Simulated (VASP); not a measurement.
## B2Te: single point with PBE

B2Te:

```
B Te
1.0
     0.00000    2.82056    2.82056
     2.82056    0.00000    2.82056
     2.82056    2.82056    0.00000
B Te
2 1
Direct
  0.25000 0.25000 0.25000
  0.75000 0.75000 0.75000
  0.00000 0.00000 0.00000
```

```yaml
Program: VASP 6.6.1
Task: single point
Functional: PBE
Potentials_or_basis: VASP PAW PBE potentials, release 64 (B, Te)
Cutoff: 500 eV
k_mesh: 6 × 6 × 6
Occupations: gaussian, width 0.1 eV
Spin: no spin polarisation
Dipole_correction: no
Further_INCAR_settings: ALGO = Normal; EDIFF = 1e-06; NBANDS = 13
```

```
Pressure               : 6.8 GPa
Band gap on the k mesh : zero (bands 6 and 7 overlap by 2.67 eV)
```

Levels at points of the mesh, in eV from the Fermi level:
```tsv
k point	band 4	band 5	band 6	band 7	band 8	band 9
(0.00, 0.00, 0.00)	-2.31	-2.12	-1.51	-1.51	-1.51	-0.70
(0.50, 0.00, 0.00)	-4.08	-3.46	-0.55	-0.55	0.66	4.69
(0.50, 0.50, 0.00)	-5.98	-5.02	-1.09	3.56	3.56	4.53
```

Wall time 22 s on 1 thread of Intel Xeon 8259CL, with other jobs on the host, peak memory 0.17 GiB.

Caveat: the cell stands under pressure; spin-orbit coupling is left out, which moves the levels of the heavy elements.
